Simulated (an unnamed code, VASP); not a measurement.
## Two plane-wave programs on Ga2O3

```
CELL_PARAMETERS angstrom
6.12784 -1.51953 0.00253
6.12784 1.51953 0.00253
-1.38838 0.00000 5.63998
ATOMIC_POSITIONS crystal
Ga 0.09052 0.09052 0.79479
Ga 0.90948 0.90948 0.20521
Ga 0.65873 0.65873 0.31448
Ga 0.34127 0.34127 0.68552
O 0.16421 0.16421 0.10916
O 0.83579 0.83579 0.89084
O 0.17334 0.17334 0.56352
O 0.82666 0.82666 0.43648
O 0.49629 0.49629 0.25624
O 0.50371 0.50371 0.74376
```

Alike in both runs: functional r2SCAN; k mesh 8 × 8 × 4; occupations gaussian, width 0.02 eV; no spin polarisation.

The unnamed code relaxed the structure, and its values are those at the end. VASP's run is a single point on that final structure, the one shown.

```csv
,VASP,unnamed code
version,VASP 6.6.1,unnamed code
potentials or method,"VASP PAW PBE potentials, release 64 (Ga_d, O)","scalar-relativistic, plane waves, PAW"
plane-wave cutoff (eV),660,500
valence electrons in the cell,88,88
```

|  | VASP | unnamed code | unnamed code less VASP |
| --- | --- | --- | --- |
| gap on the k mesh at the Fermi level (eV) | 3.01 | 3.03 | +0.017 |
| least direct gap on the mesh (eV) | 3.04 | 3.05 | +0.014 |
| pressure (GPa) | 1.5 | 0.0 | -1.51 |
| rms of the force components (eV/Å) | 0.034 | 0.000 | -0.0333 |

VASP's potentials were made for PBE, not for r2SCAN.

Cost of the runs:

- unnamed code: 57 s of wall time on 8 threads of an Arm Neoverse V2, started by `dft run input.yaml --threads 8 --pin off --max-ram 22528MiB --backend cpu --events-out ev --progress --plain --runs-dir out`.

Each time is that of a single run on a host shared with other jobs, which can slow it. The unnamed code's time covers its whole relaxation, of 7 steps. The unnamed code was a development build. These times show the scale of the cost.
